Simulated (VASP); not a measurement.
# Sc2GaS (P6/mmm) in VASP: single point with PBE

Aim: the single point of Sc2GaS with PBE.

Program: VASP 6.6.1. These are calculated values, not measurements. Logs are shortened: lines on timing, memory, paths and dates and some standing lists are left out, and cuts for length are marked.

## Step 1: The cell of the first run

It takes space group P6/mmm (No. 191, hexagonal). Conventional cell: a = 4.969 Å, b = 4.969 Å, c = 5.031 Å, α = 90.00°, β = 90.00°, γ = 120.00°. Within 3.9 Å of Sc (site symmetry -6m2) lie 3 Sc at 2.87 Å and 3 Ga at 2.87 Å and 6 S at 3.82 Å. Within 3.3 Å of Ga (site symmetry 6/mmm) lie 2 S at 2.52 Å and 6 Sc at 2.87 Å. S (site symmetry 6/mmm) has 2 Ga at 2.52 Å within 3.3 Å.

The cell was generated, and may not be a known phase.

## Step 2: Single point, PBE

The input, INCAR:

```
  PREC = Accurate
  ENCUT = 520
  EDIFF = 1E-6
  ISMEAR = 0
  SIGMA = 0.1
  LREAL = False
  LASPH = True
  NELM = 100
  ALGO = Normal
  ISIF = 2
  LWAVE = False
  LCHARG = False
  GGA = PE
  NBANDS = 28
```

The input, KPOINTS:

```
Automatic mesh
0
Gamma
  12 12 10
```

The input, POSCAR:

```
Sc2GaS
1.0
    4.9693109829      0.0000000000      0.0000000000
   -2.4846554915      4.3035495505      0.0000000000
    0.0000000000      0.0000000000      5.0313277593
Sc Ga S
2 1 1
Direct
    0.3333333333      0.6666666667      0.0000000000
    0.6666666667      0.3333333333      0.0000000000
    0.0000000000      0.0000000000      0.0000000000
    0.0000000000      0.0000000000      0.5000000000
```

Potentials or basis: VASP PAW PBE potentials, release 64 (Sc_sv, Ga_d, S).

Started as:

```bash
$ cat potpaw_PBE.64/Sc_sv/POTCAR potpaw_PBE.64/Ga_d/POTCAR potpaw_PBE.64/S/POTCAR > POTCAR
$ mpirun -np 1 vasp_std > vasp.out
```

OUTCAR:

```text
PREC = Accurate
   ENCUT = 520
   EDIFF = 1E-6
   ISMEAR = 0
   LREAL = False
   LASPH = True
   NELM = 100
   ISIF = 2
   GGA = PE

 ion  position               nearest neighbor table
   1  0.333  0.667  0.000-   2 2.87   2 2.87   3 2.87   3 2.87   3 2.87   2 2.87
   2  0.667  0.333  0.000-   1 2.87   1 2.87   3 2.87   3 2.87   3 2.87   1 2.87
   3  0.000  0.000  0.000-   4 2.52   4 2.52   1 2.87   2 2.87   2 2.87   1 2.87   2 2.87   1 2.87

   4  0.000  0.000  0.500-   3 2.52   3 2.52

  LATTYP: Found a hexagonal cell.
 ALAT       =     4.9693109829
 C/A-ratio  =     1.0124799548

  Lattice vectors:

 A1 = (   4.9693109829,   0.0000000000,   0.0000000000)
 A2 = (  -2.4846554915,   4.3035495505,   0.0000000000)
 A3 = (   0.0000000000,   0.0000000000,   5.0313277593)

Analysis of symmetry for initial positions (statically):
=====================================================================
 Subroutine PRICEL returns:
 Original cell was already a primitive cell.

 Routine SETGRP: Setting up the symmetry group for a
 hexagonal supercell.

 Subroutine GETGRP returns: Found 24 space group operations
 (whereof 24 operations were pure point group operations)
 out of a pool of 24 trial point group operations.

The static configuration has the point symmetry D_6h.

Analysis of symmetry for dynamics (positions and initial velocities):
=====================================================================
 Subroutine PRICEL returns:
 Original cell was already a primitive cell.

 Routine SETGRP: Setting up the symmetry group for a
 hexagonal supercell.

 Subroutine GETGRP returns: Found 24 space group operations
 (whereof 24 operations were pure point group operations)
 out of a pool of 24 trial point group operations.

The dynamic configuration has the point symmetry D_6h.

 Subroutine INISYM returns: Found 24 space group operations
 (whereof 24 operations are pure point group operations),
 and found     1 'primitive' translations

----------------------------------------------------------------------------------------

                                     Primitive cell

  volume of cell :     107.5983

  direct lattice vectors                    reciprocal lattice vectors
     4.969310983  0.000000000  0.000000000     0.201235142  0.116183163  0.000000000
    -2.484655491  4.303549550  0.000000000     0.000000000  0.232366327  0.000000000
     0.000000000  0.000000000  5.031327759     0.000000000  0.000000000  0.198754692

  length of vectors
     4.969310983  4.969310983  5.031327759     0.232366327  0.232366327  0.198754692

  position of ions in fractional coordinates (direct lattice)
     0.333333333  0.666666667  0.000000000
     0.666666667  0.333333333  0.000000000
     0.000000000  0.000000000  0.000000000
     0.000000000  0.000000000  0.500000000

  ion indices of the primitive-cell ions
   primitive index   ion index
                 1           1
                 2           2
                 3           3
                 4           4

----------------------------------------------------------------------------------------

 KPOINTS: Automatic mesh

Automatic generation of k-mesh.
 Grid dimensions read from file:
 generate k-points for:   12   12   10

 Generating k-lattice:

  Cartesian coordinates                     Fractional coordinates (reciprocal lattice)
     0.016769595  0.009681930  0.000000000     0.083333333  0.000000000  0.000000000
     0.000000000  0.019363861  0.000000000     0.000000000  0.083333333  0.000000000
     0.000000000  0.000000000  0.019875469     0.000000000  0.000000000  0.100000000

  Length of vectors
     0.019363861  0.019363861  0.019875469

  Shift w.r.t. Gamma in fractional coordinates (k-lattice)
     0.000000000  0.000000000  0.000000000

 Subroutine IBZKPT returns following result:
 ===========================================

 Found    114 irreducible k-points:

 Following reciprocal coordinates:
            Coordinates               Weight
  0.000000  0.000000  0.000000      1.000000
  0.083333  0.000000  0.000000      6.000000
  0.166667  0.000000  0.000000      6.000000
  0.250000  0.000000  0.000000      6.000000
  0.333333  0.000000  0.000000      6.000000
  0.416667  0.000000  0.000000      6.000000
[... 16 lines left out ...]
  0.250000  0.000000  0.100000     12.000000
  0.333333  0.000000  0.100000     12.000000
 [... further k-points ...]
   k-points           NKPTS =    114   k-points in BZ     NKDIM =    114   number of bands    NBANDS=     28
   number of dos      NEDOS =    301   number of ions     NIONS =      4
   total plane-waves  NPLWV =  64000
   dimension x,y,z NGX =    40 NGY =   40 NGZ =   40
   dimension x,y,z NGXF=    80 NGYF=   80 NGZF=   80
   ions per type =               2   1   1
   NGX,Y,Z   is equivalent  to a cutoff of  13.38, 13.38, 13.22 a.u.
   NGXF,Y,Z  is equivalent  to a cutoff of  26.76, 26.76, 26.43 a.u.
 SYSTEM =  unknown system
   PREC   = accura    normal or accurate (medium, high low for compatibility)
   ISTART =      0    job   : 0-new  1-cont  2-samecut
   ICHARG =      2    charge: 1-file 2-atom 10-const
   ISPIN  =      1    spin polarized calculation?
   LNONCOLLINEAR =      F non collinear calculations
   LSORBIT =      F    spin-orbit coupling
   LASPH  =      T    aspherical Exc in radial PAW
   ENCUT  =  520.0 eV  38.22 Ry    6.18 a.u.   9.24  9.24  9.35*2*pi/ulx,y,z
   NELM   =    100;   NELMIN=  2; NELMDL= -5     # of ELM steps
   EDIFF  = 0.1E-05   stopping-criterion for ELM
   LREAL  =      F    real-space projection
[... 7 lines left out ...]
   TEBEG  =    0.0;   TEEND  =   0.0 temperature during run
   PSTRESS=    0.0 pullay stress
   NELECT =      41.0000    total number of electrons
   NUPDOWN=      -1.0000    fix difference up-down
   EMIN   =  10.00;   EMAX   =-10.00  energy-range for DOS
   EFERMI =   0.00;   METHOD = LEGACY
   ISMEAR =     0;   SIGMA  =   0.10  broadening in eV -4-tet -1-fermi 0-gaus
   EFERMI_NEDOS =   21; number of points for ismear=-14 and -15
   IALGO  =     38    algorithm
   IMIX   =      4    mixing-type and parameters
     AMIX     =   0.40;   BMIX     =  1.00
     AMIX_MAG =   1.60;   BMIX_MAG =  1.00
  volume/ion in A,a.u.               =      26.90       181.53
  Fermi-wavevector in a.u.,A,eV,Ry     =   1.186864  2.242848 19.165791  1.408646
  Thomas-Fermi vector in A             =   2.323028
   LORBIT       =      0    0 simple, 1 ext, 2 COOP (PROOUT), +10 PAW based schemes
   GGA     = PE    functional components
   LHFCALC =     F    Hartree Fock is set to
   AEXX    =    0.0000 exact exchange contribution
   IVDW    =     0    specifies the selected vdW correction
   LEPSILON=     F    determine dielectric tensor
   LRPA    =     F    only Hartree local field effects (RPA)
 non-spin polarized calculation
 Gauss-broadening in eV      SIGMA  =   0.10
  energy-cutoff  :      520.00
  volume of cell :      107.60
 maximum number of plane-waves:      2959
 NGX is ok and might be reduce to    40

 number of electron      41.0000017 magnetization

 Free energy of the ion-electron system (eV)
  ---------------------------------------------------
  ext. energy  EPLUGINS =         0.00000000
  ---------------------------------------------------
  free energy    TOTEN  =       -18.27996231 eV

  energy without entropy =      -18.26129826  energy(sigma->0) =      -18.27063029

 E-fermi :   3.2943     XC(G=0):  -8.8479

 val. band max:        3.2888145048   @ k =   0.3333   0.0000   0.4000
 cond. band min:       3.2957691854   @ k =   0.2500   0.2500   0.2000
 fundamental gap:      0.0069546806
 Fermi energy:         3.2942961198

 k-point     1 :       0.0000    0.0000    0.0000
  band No.  band energies     occupation
      1     -46.7712      2.00000
      2     -46.6396      2.00000
      3     -25.7072      2.00000
      4     -25.5946      2.00000
      5     -25.4570      2.00000
      6     -25.4570      2.00000
[... 20 lines left out ...]
     27       5.2505      0.00000
     28       5.3164      0.00000

 k-point     2 :       0.0833    0.0000    0.0000
  band No.  band energies     occupation
      1     -46.7693      2.00000
      2     -46.6417      2.00000
      3     -25.7055      2.00000
      4     -25.5963      2.00000
      5     -25.4600      2.00000
      6     -25.4518      2.00000
[... 20 lines left out ...]
     27       5.2991      0.00000
     28       5.3216      0.00000

 k-point     3 :       0.1667    0.0000    0.0000
  band No.  band energies     occupation
      1     -46.7635      2.00000
      2     -46.6475      2.00000
      3     -25.7005      2.00000
      4     -25.6013      2.00000
      5     -25.4679      2.00000
      6     -25.4368      2.00000
[... 20 lines left out ...]
     27       5.3619      0.00000
     28       5.4215      0.00000

 k-point     4 :       0.2500    0.0000    0.0000
  band No.  band energies     occupation
      1     -46.7546      2.00000
      2     -46.6565      2.00000
      3     -25.6929      2.00000
      4     -25.6090      2.00000
      5     -25.4782      2.00000
      6     -25.4144      2.00000
[... 20 lines left out ...]
     27       5.2921      0.00000
     28       5.5674      0.00000

 k-point     5 :       0.3333    0.0000    0.0000
  band No.  band energies     occupation
      1     -46.7436      2.00000
      2     -46.6676      2.00000
      3     -25.6834      2.00000
      4     -25.6184      2.00000
      5     -25.4881      2.00000
      6     -25.3889      2.00000
[... 20 lines left out ...]
     27       5.0420      0.00000
     28       5.6985      0.00000

 k-point     6 :       0.4167    0.0000    0.0000
  band No.  band energies     occupation
      1     -46.7328      2.00000
      2     -46.6785      2.00000
      3     -25.6742      2.00000
      4     -25.6277      2.00000
      5     -25.4951      2.00000
      6     -25.3673      2.00000
[... 463 lines left out ...]
      5     -25.4600      2.00000
      6     -25.4518      2.00000
[... 20 lines left out ...]
     27       5.3322      0.00000
     28       5.4200      0.00000

 k-point    22 :       0.1667    0.0000    0.1000
  band No.  band energies     occupation
      1     -46.7635      2.00000
      2     -46.6475      2.00000
      3     -25.7007      2.00000
      4     -25.6013      2.00000
      5     -25.4679      2.00000
      6     -25.4367      2.00000
[... 20 lines left out ...]
     27       5.3594      0.00000
     28       5.4506      0.00000

 k-point    23 :       0.2500    0.0000    0.1000
  band No.  band energies     occupation
      1     -46.7546      2.00000
      2     -46.6565      2.00000
      3     -25.6930      2.00000
      4     -25.6090      2.00000
      5     -25.4782      2.00000
      6     -25.4144      2.00000
[... 20 lines left out ...]
     27       5.2706      0.00000
     28       5.5800      0.00000

 k-point    24 :       0.3333    0.0000    0.1000
  band No.  band energies     occupation
      1     -46.7436      2.00000
      2     -46.6676      2.00000
      3     -25.6835      2.00000
      4     -25.6185      2.00000
      5     -25.4881      2.00000
      6     -25.3889      2.00000
[... 20 lines left out ...]
     27       5.0306      0.00000
     28       5.6993      0.00000

 [... further k-points ...]
[... 5 lines left out ...]
  --------------------------------------------------------------------------------------
  -------------------------------------------------------------------------------------
  Total        0.0427922      0.0427922     -0.0092936     -0.0000000      0.0000000      0.0000000
  in kB        0.6371906      0.6371906     -0.1383848     -0.0000000      0.0000000      0.0000000
  external PRESSURE =       0.3786655 kB  Pullay stress =       0.0000000 kB

 VOLUME and BASIS-vectors are now :
 -----------------------------------------------------------------------------
  energy-cutoff  :      520.00
  volume of cell :      107.60
      direct lattice vectors                 reciprocal lattice vectors
     4.969310983  0.000000000  0.000000000     0.201235142  0.116183163  0.000000000
    -2.484655491  4.303549550  0.000000000     0.000000000  0.232366327  0.000000000
     0.000000000  0.000000000  5.031327759     0.000000000  0.000000000  0.198754692

 POSITION                                       TOTAL-FORCE (eV/Angst)
 -----------------------------------------------------------------------------------
     -0.00000      2.86903      0.00000         0.000000     -0.000000      0.000000
      2.48466      1.43452      0.00000        -0.000000      0.000000     -0.000000
      0.00000      0.00000      0.00000        -0.000000      0.000000     -0.000000
      0.00000      0.00000      2.51566        -0.000000      0.000000     -0.000000
 -----------------------------------------------------------------------------------
    total drift:                                0.000000     -0.000000      0.000000

  FREE ENERGIE OF THE ION-ELECTRON SYSTEM (eV)
  ---------------------------------------------------
  free  energy   TOTEN  =       -18.2799623127 eV

  energy  without entropy=      -18.2612982579  energy(sigma->0) =      -18.27063029
```

It took 3.1 min on 1 thread of AMD EPYC 9R45 (Zen 5), shared host; peak memory 0.45 GiB.

Results:

```
Free energy            : -18.2800 eV
Pressure               : 0.0 GPa
Band gap on the k mesh : zero (an odd number of electrons rules out a gap without spin polarisation)
```

Stress tensor (GPa, compression positive):
```
 0.06  0.00  0.00
 0.00  0.06  0.00
 0.00  0.00 -0.01
```
